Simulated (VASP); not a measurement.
**Sn5H2: single point with PBEsol**

Sn5H2, a slab with vacuum:

```
Sn H
1.0
     9.25116    0.00000    0.00000
     0.00000    4.62558    0.00000
     0.00000    0.00000   20.40769
Sn H
10 4
Direct
  0.50000 0.00000 0.24580
  0.00000 0.00000 0.24580
  0.75000 0.00000 0.32593
  0.25000 0.00000 0.32593
  0.74904 0.50000 0.41616
  0.24877 0.50000 0.41254
  0.00526 0.50000 0.49966
  0.49269 0.50000 0.49922
  0.08728 0.00000 0.58809
  0.41295 0.00000 0.58809
  0.50921 0.30353 0.19621
  0.50921 0.69647 0.19621
  0.99079 0.69647 0.19621
  0.99079 0.30353 0.19621
```

| Quantity | Value |
| --- | --- |
| Program | VASP 6.6.1 |
| Task | single point |
| Functional | PBEsol |
| Potentials or basis | VASP PAW PBE potentials, release 64 (Sn_d, H) |
| Cutoff | 520 eV |
| k mesh | 3 × 6 × 1 |
| Occupations | gaussian, width 0.05 eV |
| Spin | no spin polarisation |
| Dipole correction | yes |
| Further INCAR settings | ALGO = Normal; EDIFF = 1e-07; NBANDS = 85 |

```
Largest force          : 0.583 eV/Å
Band gap on the k mesh : zero (bands 72 and 73 overlap by 0.29 eV)
```

Forces on the atoms (eV/Å):
```
Sn   0.062  0.000  0.199
Sn  -0.057  0.000  0.198
Sn  -0.005  0.000  0.580
Sn  -0.007  0.000  0.168
Sn   0.014  0.000 -0.008
Sn   0.000  0.000  0.003
Sn   0.008  0.000  0.003
Sn  -0.006  0.000  0.023
Sn   0.000  0.000 -0.583
Sn  -0.004  0.000 -0.582
H   -0.033  0.010  0.000
H   -0.033 -0.010  0.000
H    0.030 -0.010  0.000
H    0.030  0.010  0.000
```

Levels at points of the mesh, in eV from the Fermi level:
```
           k point  band 69  band 70  band 71  band 72  band 73  band 74  band 75  band 76
(0.00, 0.00, 0.00)    -0.31    -0.27    -0.22     0.08     0.28     0.77     1.41     1.61
(0.00, 0.50, 0.00)    -1.04    -0.55    -0.36    -0.33    -0.13     0.43     1.53     1.89
```

Run time: 16 min on 1 thread of Intel(R) Xeon(R) 6975P-C (Granite Rapids), on a shared host, peak memory 0.97 GiB.

Caveat: the PAW data sets were made with another functional, which shifts forces and pressure a little; spin-orbit coupling is left out, which moves the levels of the heavy elements.
